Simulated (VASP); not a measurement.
# Br (R-3m) in VASP: single point with r2SCAN

Aim: the single point of Br with r2SCAN.

Program: VASP 6.6.1. These are calculated values, not measurements. Logs are shortened: lines on timing, memory, paths and dates and some standing lists are left out, and cuts for length are marked.

**1. The cell of the first run**

The structure is trigonal, space group R-3m (No. 166). The conventional cell has a = 4.353 Å, b = 4.353 Å, c = 12.107 Å, α = 90.00°, β = 90.00°, γ = 120.00°. Br (site symmetry 3m) has 6 Br at 2.91 to 3.59 Å within 3.8 Å.

**2. Single point, r2SCAN**

POSCAR

```
Br
1.0
    2.1763374288      1.2565090003      4.0357568339
   -2.1763374288      1.2565090003      4.0357568339
    0.0000000000     -2.5130180007      4.0357568339
Br
2
Direct
    0.2275400000      0.2275400000      0.2275400000
    0.7724600000      0.7724600000      0.7724600000
```

INCAR.step1

```
PREC     = Accurate       # precision mode
ENCUT    = 550            # plane-wave cutoff, eV
ISMEAR   = 0              # smearing method
SIGMA    = 0.1            # smearing width, eV
LREAL    = False          # projectors in reciprocal space
LASPH    = True           # aspherical terms in the spheres
NELM     = 120            # most SCF steps
NBANDS   = 14             # bands
GGA      = PE             # functional
ALGO     = Normal         # electronic algorithm
EDIFF    = 1E-5           # SCF threshold, eV
LWAVE    = True           # write WAVECAR
LCHARG   = False          # write CHGCAR
GGA_COMPAT= False
```

INCAR.step2

```
PREC     = Accurate       # precision mode
ENCUT    = 550            # plane-wave cutoff, eV
EDIFF    = 1E-6           # SCF threshold, eV
ISMEAR   = 0              # smearing method
SIGMA    = 0.1            # smearing width, eV
LREAL    = False          # projectors in reciprocal space
LASPH    = True           # aspherical terms in the spheres
NELM     = 120            # most SCF steps
ALGO     = Normal         # electronic algorithm
ISIF     = 2              # what is computed and relaxed
LWAVE    = False          # write WAVECAR
LCHARG   = False          # write CHGCAR
METAGGA  = R2SCAN         # meta-GGA
LMIXTAU  = True         
NBANDS   = 14             # bands
ISTART   = 1            
GGA_COMPAT= False
```

KPOINTS

```
regular mesh
0
Gamma
  6 6 6
```

Potentials or basis: VASP PAW PBE potentials, release 64 (Br).

Command:

```sh
$ cat potpaw_PBE.64/Br/POTCAR > POTCAR
$ cp INCAR.step1 INCAR
$ mpirun -np 1 vasp_std > vasp.out
$ cp INCAR.step2 INCAR
$ mpirun -np 1 vasp_std > vasp.out
```

OUTCAR:

```text
PREC = Accurate
   ENCUT = 550
   EDIFF = 1E-6
   ISMEAR = 0
   LREAL = False
   LASPH = True
   NELM = 120
   ISIF = 2
   METAGGA = R2SCAN
   ISTART = 1

 ion  position               nearest neighbor table
   1  0.228  0.228  0.228-
   2  0.772  0.772  0.772-

  LATTYP: Found a trigonal (rhomboedric) cell.
 ALAT       =     4.7542184104
 COS(alpha) =     0.5808936906

  Lattice vectors:

 A1 = (   2.1763374288,   1.2565090003,   4.0357568339)
 A2 = (  -2.1763374288,   1.2565090003,   4.0357568339)
 A3 = (   0.0000000000,  -2.5130180007,   4.0357568339)

Analysis of symmetry for initial positions (statically):
=====================================================================
 Subroutine PRICEL returns:
 Original cell was already a primitive cell.

 Routine SETGRP: Setting up the symmetry group for a
 trigonal (rhombohedral) supercell.

 Subroutine GETGRP returns: Found 12 space group operations
 (whereof 12 operations were pure point group operations)
 out of a pool of 12 trial point group operations.

The static configuration has the point symmetry D_3d.

Analysis of symmetry for dynamics (positions and initial velocities):
=====================================================================
 Subroutine PRICEL returns:
 Original cell was already a primitive cell.

 Routine SETGRP: Setting up the symmetry group for a
 trigonal (rhombohedral) supercell.

 Subroutine GETGRP returns: Found 12 space group operations
 (whereof 12 operations were pure point group operations)
 out of a pool of 12 trial point group operations.

The dynamic configuration has the point symmetry D_3d.

 Subroutine INISYM returns: Found 12 space group operations
 (whereof 12 operations are pure point group operations),
 and found     1 'primitive' translations

----------------------------------------------------------------------------------------

                                     Primitive cell

  volume of cell :      66.2168

  direct lattice vectors                    reciprocal lattice vectors
     2.176337429  1.256509000  4.035756834     0.229743786  0.132642637  0.082594999
    -2.176337429  1.256509000  4.035756834    -0.229743786  0.132642637  0.082594999
     0.000000000 -2.513018001  4.035756834     0.000000000 -0.265285273  0.082594999

  length of vectors
     4.754218410  4.754218410  4.754218410     0.277845659  0.277845659  0.277845659

[... 87 lines left out ...]
   ISYM   =      2    0-nonsym 1-usesym 2-fastsym
   POTIM  = 0.5000    time-step for ionic-motion
   TEBEG  =    0.0;   TEEND  =   0.0 temperature during run
   PSTRESS=    0.0 pullay stress
   NELECT =      14.0000    total number of electrons
   NUPDOWN=      -1.0000    fix difference up-down
   EMIN   =  10.00;   EMAX   =-10.00  energy-range for DOS
   EFERMI =   0.00;   METHOD = LEGACY
   ISMEAR =     0;   SIGMA  =   0.10  broadening in eV -4-tet -1-fermi 0-gaus
   EFERMI_NEDOS =   21; number of points for ismear=-14 and -15
   IALGO  =     38    algorithm
   IMIX   =      4    mixing-type and parameters
     AMIX     =   0.40;   BMIX     =  1.00
     AMIX_MAG =   1.60;   BMIX_MAG =  1.00
  volume/ion in A,a.u.               =      33.11       223.43
  Fermi-wavevector in a.u.,A,eV,Ry     =   0.975277  1.843007 12.941399  0.951166
  Thomas-Fermi vector in A             =   2.105804
   LORBIT       =      0    0 simple, 1 ext, 2 COOP (PROOUT), +10 PAW based schemes
   METAGGA = R2SCAN    functional components
   LHFCALC =     F    Hartree Fock is set to
   AEXX    =    0.0000 exact exchange contribution
   IVDW    =     0    specifies the selected vdW correction
   LEPSILON=     F    determine dielectric tensor
   LRPA    =     F    only Hartree local field effects (RPA)
 non-spin polarized calculation
 Gauss-broadening in eV      SIGMA  =   0.10
  energy-cutoff  :      550.00
  volume of cell :       66.22
 maximum number of plane-waves:      1955
   NGX = 19   NGY = 19   NGZ = 19

 number of electron      14.0000000 magnetization

 Free energy of the ion-electron system (eV)
  ---------------------------------------------------
  ext. energy  EPLUGINS =         0.00000000
  ---------------------------------------------------
  free energy    TOTEN  =       -25.07802543 eV

  energy without entropy =      -25.05902214  energy(sigma->0) =      -25.06852379

 E-fermi :  -0.2083     XC(G=0):  -8.5188

 val. band max:       -0.2249963274   @ k =  -0.1667   0.1667   0.1667
 cond. band min:      -0.2058459698   @ k =  -0.1667   0.1667   0.0000
 fundamental gap:      0.0191503576
 Fermi energy:        -0.2082948037

 k-point     1 :       0.0000    0.0000    0.0000
  band No.  band energies     occupation
      1     -16.1234      2.00000
      2     -13.6462      2.00000
      3      -3.0651      2.00000
      4      -3.0651      2.00000
      5      -2.9423      2.00000
      6      -0.7473      2.00000
      7      -0.4385      1.99887
      8      -0.4385      1.99887
      9       6.4485      0.00000
     10       8.4393      0.00000
     11       8.7610      0.00000
     12       8.7610      0.00000
     13      10.0479      0.00000
     14      10.0479      0.00000
[... 377 lines left out ...]
      1     -15.2127      2.00000
      2     -14.5884      2.00000
      3      -4.4986      2.00000
      4      -4.0572      2.00000
      5      -3.1528      2.00000
      6      -0.7859      2.00000
      7       0.2567      0.00000
      8       0.5780      0.00000
      9       7.1825      0.00000
     10       9.0668      0.00000
     11      10.2138      0.00000
     12      11.4863      0.00000
     13      13.0161      0.00000
     14      13.6088      0.00000

 [... further k-points ...]

------------------------ aborting loop because EDIFF is reached ----------------------------------------

  FORCE on cell =-STRESS in cart. coord.  units (eV):
  Direction    XX          YY          ZZ          XY          YZ          ZX
  --------------------------------------------------------------------------------------
  -------------------------------------------------------------------------------------
  Total        0.6358491      0.6358491     -1.2547936      0.0000000      0.0000000      0.0000000
  in kB       15.3849675     15.3849675    -30.3609113      0.0000000      0.0000000      0.0000000
  external PRESSURE =       0.1363413 kB  Pullay stress =       0.0000000 kB

 VOLUME and BASIS-vectors are now :
 -----------------------------------------------------------------------------
  energy-cutoff  :      550.00
  volume of cell :       66.22
      direct lattice vectors                 reciprocal lattice vectors
     2.176337429  1.256509000  4.035756834     0.229743786  0.132642637  0.082594999
    -2.176337429  1.256509000  4.035756834    -0.229743786  0.132642637  0.082594999
     0.000000000 -2.513018001  4.035756834     0.000000000 -0.265285273  0.082594999

 POSITION                                       TOTAL-FORCE (eV/Angst)
 -----------------------------------------------------------------------------------
      0.00000     -0.00000      2.75489         0.000000     -0.000000      0.866906
      0.00000     -0.00000      9.35238         0.000000      0.000000     -0.866906
 -----------------------------------------------------------------------------------
    total drift:                               -0.000000      0.000000     -0.000000

  FREE ENERGIE OF THE ION-ELECTRON SYSTEM (eV)
  ---------------------------------------------------
  free  energy   TOTEN  =       -25.0780254341 eV

  energy  without entropy=      -25.0590221383  energy(sigma->0) =      -25.06852379
```

OSZICAR.step1:

```text
N       E                     dE             d eps       ncg     rms          rms(c)
DAV:   1     0.851478855881E+02    0.85148E+02   -0.60794E+03   896   0.875E+02
DAV:   2     0.354269632084E+01   -0.81605E+02   -0.77377E+02  1284   0.150E+02
DAV:   3    -0.198887630824E+01   -0.55316E+01   -0.54364E+01  1202   0.458E+01
DAV:   4    -0.203789027341E+01   -0.49014E-01   -0.48995E-01  1046   0.515E+00
DAV:   5    -0.203827482738E+01   -0.38455E-03   -0.38455E-03  1226   0.458E-01    0.640E+00
DAV:   6    -0.203663736463E+01    0.16375E-02   -0.43510E-03  1028   0.357E-01    0.389E+00
DAV:   7    -0.203771851783E+01   -0.10812E-02   -0.71499E-03  1058   0.474E-01    0.103E-01
DAV:   8    -0.203766679128E+01    0.51727E-04   -0.55862E-04  1124   0.124E-01    0.156E-02
DAV:   9    -0.203767617770E+01   -0.93864E-05   -0.13983E-05   988   0.246E-02
   1 F= -.20376762E+01 E0= -.20278919E+01  d E =-.195685E-01
```

It took 2 min on 1 thread of Intel Xeon 8481C, shared host; peak memory 0.22 GiB.

What came out:

```yaml
Free_energy: -25.0780 eV
Pressure: 0.0 GPa
Largest_force: 0.867 eV/Å
Band_gap_on_the_k_mesh: zero (bands 7 and 8 overlap by 1.37 eV)
```

Forces on the atoms (eV/Å):
```
Br   0.000  0.000  0.867
Br   0.000  0.000 -0.867
```

Levels at points of the mesh, in eV from the Fermi level:
| k point | band 5 | band 6 | band 7 | band 8 | band 9 | band 10 |
| --- | --- | --- | --- | --- | --- | --- |
| (0.00, 0.00, 0.00) | -2.73 | -0.54 | -0.23 | -0.23 | 6.66 | 8.65 |
| (0.50, 0.00, 0.00) | -2.45 | -1.50 | -0.69 | -0.54 | 8.81 | 9.32 |
| (0.50, 0.50, 0.00) | -3.50 | 0.10 | 0.45 | 0.93 | 6.73 | 9.71 |
| (0.50, 0.50, 0.50) | -2.34 | -1.64 | -0.90 | -0.90 | 8.69 | 10.03 |

Caveat: the PAW data sets were made with another functional, which shifts forces and pressure a little.
